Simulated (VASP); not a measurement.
# Pt (Fm-3m) in VASP: single point with LDA

Aim: the single point of Pt with LDA.

Program: VASP 6.6.1. These are calculated values, not measurements. Logs are shortened: lines on timing, memory, paths and dates and some standing lists are left out, and cuts for length are marked.

**1. The cell of the first run**

Symmetry: Fm-3m, No. 225, cubic system. The conventional cell has a = 3.894 Å, b = 3.894 Å, c = 3.894 Å, α = 90.00°, β = 90.00°, γ = 90.00°. Pt (site symmetry m-3m) has 12 Pt at 2.75 Å within 3.6 Å.

**2. Single point, LDA (14.76 Å³/atom)**

Input file INCAR:

```
  PREC = Accurate
  ENCUT = 500
  EDIFF = 1E-6
  ISMEAR = 0
  SIGMA = 0.05
  LREAL = F
  LASPH = T
  NELM = 120
  ALGO = Normal
  ISIF = 2
  LWAVE = F
  LCHARG = F
  GGA = CA
  NBANDS = 11
  GGA_COMPAT = F
```

Input file KPOINTS:

```
regular mesh
0
Gamma
  18 18 18
```

Input file POSCAR:

```
Pt
1.0
    0.0000000000      1.9467934121      1.9467934121
    1.9467934121      0.0000000000      1.9467934121
    1.9467934121      1.9467934121      0.0000000000
Pt
1
Direct
    0.0000000000      0.0000000000      0.0000000000
```

Potentials or basis: VASP PAW LDA potentials, release 64 (Pt).

Started as:

```console
$ cat potpaw_LDA.64/Pt/POTCAR > POTCAR
$ mpirun -np 1 vasp_std > vasp.out
```

OUTCAR:

```text
PREC = Accurate
   ENCUT = 500
   EDIFF = 1E-6
   ISMEAR = 0
   LREAL = F
   LASPH = T
   NELM = 120
   ISIF = 2
   GGA = CA

 ion  position               nearest neighbor table
   1  0.000  0.000  0.000-

  LATTYP: Found a face centered cubic cell.
 ALAT       =     3.8935868242

  Lattice vectors:

 A1 = (   0.0000000000,   1.9467934121,   1.9467934121)
 A2 = (   1.9467934121,   0.0000000000,   1.9467934121)
 A3 = (   1.9467934121,   1.9467934121,   0.0000000000)

Analysis of symmetry for initial positions (statically):
=====================================================================
 Subroutine PRICEL returns:
 Original cell was already a primitive cell.

 Routine SETGRP: Setting up the symmetry group for a
 face centered cubic supercell.

 Subroutine GETGRP returns: Found 48 space group operations
 (whereof 48 operations were pure point group operations)
 out of a pool of 48 trial point group operations.

The static configuration has the point symmetry O_h .

Analysis of symmetry for dynamics (positions and initial velocities):
=====================================================================
 Subroutine PRICEL returns:
 Original cell was already a primitive cell.

 Routine SETGRP: Setting up the symmetry group for a
 face centered cubic supercell.

 Subroutine GETGRP returns: Found 48 space group operations
 (whereof 48 operations were pure point group operations)
 out of a pool of 48 trial point group operations.

The dynamic configuration has the point symmetry O_h .

 Subroutine INISYM returns: Found 48 space group operations
 (whereof 48 operations are pure point group operations),
 and found     1 'primitive' translations

----------------------------------------------------------------------------------------

                                     Primitive cell

  volume of cell :      14.7567

  direct lattice vectors                    reciprocal lattice vectors
     0.000000000  1.946793412  1.946793412    -0.256832593  0.256832593  0.256832593
     1.946793412  0.000000000  1.946793412     0.256832593 -0.256832593  0.256832593
     1.946793412  1.946793412  0.000000000     0.256832593  0.256832593 -0.256832593

  length of vectors
     2.753181647  2.753181647  2.753181647     0.444847100  0.444847100  0.444847100

  position of ions in fractional coordinates (direct lattice)
     0.000000000  0.000000000  0.000000000

  ion indices of the primitive-cell ions
   primitive index   ion index
                 1           1

----------------------------------------------------------------------------------------

 KPOINTS: regular mesh

Automatic generation of k-mesh.
 Grid dimensions read from file:
 generate k-points for:   18   18   18

 Generating k-lattice:

  Cartesian coordinates                     Fractional coordinates (reciprocal lattice)
    -0.014268477  0.014268477  0.014268477     0.055555556  0.000000000  0.000000000
     0.014268477 -0.014268477  0.014268477     0.000000000  0.055555556  0.000000000
     0.014268477  0.014268477 -0.014268477     0.000000000  0.000000000  0.055555556

  Length of vectors
     0.024713728  0.024713728  0.024713728

  Shift w.r.t. Gamma in fractional coordinates (k-lattice)
     0.000000000  0.000000000  0.000000000

 Subroutine IBZKPT returns following result:
 ===========================================

 Found    195 irreducible k-points:

 Following reciprocal coordinates:
            Coordinates               Weight
  0.000000  0.000000  0.000000      1.000000
  0.055556  0.000000  0.000000      8.000000
  0.111111  0.000000  0.000000      8.000000
  0.166667  0.000000  0.000000      8.000000
  0.222222  0.000000  0.000000      8.000000
  0.277778  0.000000  0.000000      8.000000
[... 16 lines left out ...]
 -0.277778  0.055556  0.000000     24.000000
 -0.222222  0.055556  0.000000     24.000000
 [... further k-points ...]
   k-points           NKPTS =    195   k-points in BZ     NKDIM =    195   number of bands    NBANDS=     11
   number of dos      NEDOS =    301   number of ions     NIONS =      1
   total plane-waves  NPLWV =   8000
   dimension x,y,z NGX =    20 NGY =   20 NGZ =   20
   dimension x,y,z NGXF=    40 NGYF=   40 NGZF=   40
   ions per type =               1
   NGX,Y,Z   is equivalent  to a cutoff of  12.08, 12.08, 12.08 a.u.
   NGXF,Y,Z  is equivalent  to a cutoff of  24.15, 24.15, 24.15 a.u.
 SYSTEM =  unknown system
   PREC   = accura    normal or accurate (medium, high low for compatibility)
   ISTART =      0    job   : 0-new  1-cont  2-samecut
   ICHARG =      2    charge: 1-file 2-atom 10-const
   ISPIN  =      1    spin polarized calculation?
   LNONCOLLINEAR =      F non collinear calculations
   LSORBIT =      F    spin-orbit coupling
   LASPH  =      T    aspherical Exc in radial PAW
   ENCUT  =  500.0 eV  36.75 Ry    6.06 a.u.   5.02  5.02  5.02*2*pi/ulx,y,z
   NELM   =    120;   NELMIN=  2; NELMDL= -5     # of ELM steps
   EDIFF  = 0.1E-05   stopping-criterion for ELM
   LREAL  =      F    real-space projection
   EDIFFG = 0.1E-04   stopping-criterion for IOM
   NSW    =      0    number of steps for IOM
   IBRION =     -1    ionic relax: 0-MD 1-quasi-New 2-CG
   NFREE  =      0    steps in history (QN), initial steepest desc. (CG)
   ISIF   =      2    stress and relaxation
   ISYM   =      2    0-nonsym 1-usesym 2-fastsym
   POTIM  = 0.5000    time-step for ionic-motion
   TEBEG  =    0.0;   TEEND  =   0.0 temperature during run
   PSTRESS=    0.0 pullay stress
   NELECT =      10.0000    total number of electrons
   NUPDOWN=      -1.0000    fix difference up-down
   EMIN   =  10.00;   EMAX   =-10.00  energy-range for DOS
   EFERMI =   0.00;   METHOD = LEGACY
   ISMEAR =     0;   SIGMA  =   0.05  broadening in eV -4-tet -1-fermi 0-gaus
   EFERMI_NEDOS =   21; number of points for ismear=-14 and -15
   IALGO  =     38    algorithm
   IMIX   =      4    mixing-type and parameters
     AMIX     =   0.40;   BMIX     =  1.00
     AMIX_MAG =   1.60;   BMIX_MAG =  1.00
  volume/ion in A,a.u.               =      14.76        99.58
  Fermi-wavevector in a.u.,A,eV,Ry     =   1.437954  2.717339 28.132922  2.067711
  Thomas-Fermi vector in A             =   2.556974
   LORBIT       =      0    0 simple, 1 ext, 2 COOP (PROOUT), +10 PAW based schemes
   GGA     = CA    functional components
   LHFCALC =     F    Hartree Fock is set to
   AEXX    =    0.0000 exact exchange contribution
   IVDW    =     0    specifies the selected vdW correction
   LEPSILON=     F    determine dielectric tensor
   LRPA    =     F    only Hartree local field effects (RPA)
 non-spin polarized calculation
 Gauss-broadening in eV      SIGMA  =   0.05
  energy-cutoff  :      500.00
  volume of cell :       14.76
 maximum number of plane-waves:       388
   NGX =  9   NGY =  9   NGZ =  9

 number of electron      10.0000000 magnetization

 Free energy of the ion-electron system (eV)
  ---------------------------------------------------
  ext. energy  EPLUGINS =         0.00000000
  ---------------------------------------------------
  free energy    TOTEN  =        -7.50300161 eV

  energy without entropy =       -7.50025332  energy(sigma->0) =       -7.50162746

 E-fermi :  11.5712     XC(G=0): -13.8142

 val. band max:       11.5661307222   @ k =  -0.3333   0.3889   0.1111
 cond. band min:      11.5821149033   @ k =   0.3889   0.2222   0.0000
 fundamental gap:      0.0159841811
 Fermi energy:        11.5712364974

 k-point     1 :       0.0000    0.0000    0.0000
  band No.  band energies     occupation
      1       1.0761      2.00000
      2       7.6112      2.00000
      3       7.6112      2.00000
      4       7.6112      2.00000
      5       9.8826      2.00000
      6       9.8826      2.00000
      7      26.1251      0.00000
      8      31.1702      0.00000
      9      31.1702      0.00000
     10      31.1702      0.00000
     11      36.7040      0.00000

 k-point     2 :       0.0556    0.0000    0.0000
  band No.  band energies     occupation
      1       1.2034      2.00000
      2       7.5526      2.00000
      3       7.6628      2.00000
      4       7.6628      2.00000
      5       9.8525      2.00000
      6       9.8525      2.00000
      7      26.3287      0.00000
      8      30.5119      0.00000
      9      31.3701      0.00000
     10      31.3701      0.00000
     11      37.4482      0.00000

 k-point     3 :       0.1111    0.0000    0.0000
  band No.  band energies     occupation
      1       1.5738      2.00000
      2       7.4027      2.00000
      3       7.7983      2.00000
      4       7.7983      2.00000
      5       9.7879      2.00000
      6       9.7879      2.00000
      7      26.8855      0.00000
      8      29.1245      0.00000
      9      31.9525      0.00000
     10      31.9525      0.00000
     11      38.3544      0.00000

 k-point     4 :       0.1667    0.0000    0.0000
  band No.  band energies     occupation
      1       2.1454      2.00000
      2       7.2362      2.00000
      3       7.9519      2.00000
      4       7.9519      2.00000
      5       9.7682      2.00000
      6       9.7682      2.00000
      7      27.5423      0.00000
      8      27.6024      0.00000
      9      32.8616      0.00000
     10      32.8616      0.00000
     11      36.7739      0.00000
[... 239 lines left out ...]
 k-point    22 :      -0.3333    0.0556    0.0000
  band No.  band energies     occupation
      1       3.9965      2.00000
      2       7.7208      2.00000
      3       7.8389      2.00000
      4       8.2786      2.00000
      5      10.5852      2.00000
      6      11.3619      2.00000
      7      21.3983      0.00000
      8      26.8669      0.00000
      9      31.3579      0.00000
     10      33.3280      0.00000
     11      36.5341      0.00000

 k-point    23 :      -0.2778    0.0556    0.0000
  band No.  band energies     occupation
      1       3.7120      2.00000
      2       7.4471      2.00000
      3       7.9123      2.00000
      4       7.9884      2.00000
      5      10.0702      2.00000
      6      10.8371      2.00000
      7      23.4554      0.00000
      8      27.6273      0.00000
      9      32.3291      0.00000
     10      34.8715      0.00000
     11      35.1991      0.00000

 k-point    24 :      -0.2222    0.0556    0.0000
  band No.  band energies     occupation
      1       3.1568      2.00000
      2       7.1049      2.00000
      3       8.0236      2.00000
      4       8.0926      2.00000
      5       9.6675      2.00000
      6      10.3798      2.00000
      7      25.3591      0.00000
      8      28.1626      0.00000
      9      32.8162      0.00000
     10      34.1766      0.00000
     11      35.4388      0.00000

 [... further k-points ...]
[... 5 lines left out ...]
  --------------------------------------------------------------------------------------
  -------------------------------------------------------------------------------------
  Total        0.0681168      0.0681168      0.0681168     -0.0000000     -0.0000000      0.0000000
  in kB        7.3956296      7.3956296      7.3956296     -0.0000000     -0.0000000      0.0000000
  external PRESSURE =       7.3956296 kB  Pullay stress =       0.0000000 kB

 VOLUME and BASIS-vectors are now :
 -----------------------------------------------------------------------------
  energy-cutoff  :      500.00
  volume of cell :       14.76
      direct lattice vectors                 reciprocal lattice vectors
     0.000000000  1.946793412  1.946793412    -0.256832593  0.256832593  0.256832593
     1.946793412  0.000000000  1.946793412     0.256832593 -0.256832593  0.256832593
     1.946793412  1.946793412  0.000000000     0.256832593  0.256832593 -0.256832593

 POSITION                                       TOTAL-FORCE (eV/Angst)
 -----------------------------------------------------------------------------------
      0.00000      0.00000      0.00000         0.000000      0.000000      0.000000
 -----------------------------------------------------------------------------------
    total drift:                                0.000000     -0.000000     -0.000000

  FREE ENERGIE OF THE ION-ELECTRON SYSTEM (eV)
  ---------------------------------------------------
  free  energy   TOTEN  =        -7.5030016053 eV

  energy  without entropy=       -7.5002533191  energy(sigma->0) =       -7.50162746
```

Wall time 18 s (1 thread of Intel Xeon 8481C, shared host); peak memory 0.14 GiB.

What came out:

| Item | Value |
| --- | --- |
| Free energy | -7.5030 eV |
| Pressure | 0.7 GPa |
| Band gap on the k mesh | zero (bands 5 and 6 overlap by 2.32 eV) |

Caveat: spin-orbit coupling is left out, which moves the levels of the heavy elements.
